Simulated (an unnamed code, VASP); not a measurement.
## One calculation of GaN, two programs

The input POSCAR:

```
GaN
1.0
    0.0000000000      2.2489525415      2.2489525415
    2.3085497839      0.0000000000      2.2489525415
    2.3085497839      2.2489525415      0.0000000000
Ga N
1 1
Direct
    0.0000000000      0.0000000000      0.0000000000
    0.2500000000      0.2500000000      0.2500000000
```

INCAR.step1

```
PREC = Accurate ; ENCUT = 520
EDIFF = 1E-5 ; ISMEAR = 0
SIGMA = 0.01 ; LREAL = False
LASPH = True ; NELM = 80
ALGO = Normal ; ISIF = 2
LWAVE = True ; NBANDS = 16
GGA = PE
```

The input INCAR.step2:

```
PREC = Accurate ; ENCUT = 520
EDIFF = 1E-6 ; ISMEAR = 0
SIGMA = 0.01 ; LREAL = False
LASPH = True ; NELM = 80
ALGO = Normal ; ISIF = 2
LWAVE = False ; LCHARG = True
GGA = PE ; LHFCALC = True
HFSCREEN = 0.2079 ; PRECFOCK = Normal
LELF = True ; LVHAR = True
NBANDS = 16 ; ISTART = 1
```

Contents of KPOINTS:

```
Automatic mesh
0
Gamma
  6 6 6
```

Input for the unnamed code:

```yaml
crystal:
  lattice:
    - [0.0, 2.2489525415, 2.2489525415]
    - [2.3085497839, 0.0, 2.2489525415]
    - [2.3085497839, 2.2489525415, 0.0]
  atoms:
    - { symbol: Ga, position: [0.0, 0.0, 0.0] }
    - { symbol: "N", position: [0.25, 0.25, 0.25] }
kpoints:
  mp_grid: { grid: [6, 6, 6] }
  band_path:
    path:
      - [0.0, 0.0, 0.0]
      - [-0.5, -0.5, 0.0]
      - [-0.375, -0.375, 0.25]
      - [-0.375, 0.0, 0.375]
      - [0.0, 0.0, 0.5]
      - [-0.5, -0.25, 0.25]
    npoints: 1
hamiltonian:
  xc: hse06
scf:
  occupations: { method: fixed }
  n_extra_bands: 4
output:
  forces: true
  stress: true
  eigenvalues: true
```

Change from the starting cell: uniaxial_x strain +2.6%.

Alike in both runs: task single point; functional HSE06; k mesh 6 × 6 × 6; no spin polarisation.

|  | VASP | unnamed code |
| --- | --- | --- |
| version | VASP 6.6.1 | unnamed code |
| potentials or method | VASP PAW PBE potentials, release 64 (Ga_d, N) | plane waves, PAW |
| plane-wave cutoff (eV) | 520 | 420 |
| occupations | gaussian, width 0.01 eV | fixed |
| valence electrons in the cell | 18 | 18 |

```csv
,VASP,unnamed code,unnamed code less VASP
gap on the k mesh at the Fermi level (eV),2.78,2.77,-0.014
pressure (GPa),-5.0,-5.0,-0.01
"traceless stress, the component that is largest in VASP (GPa)",-2.53,-2.52,+0.010
```

The unnamed code's warnings: stress exchange threshold loose, stress scf threshold loose.
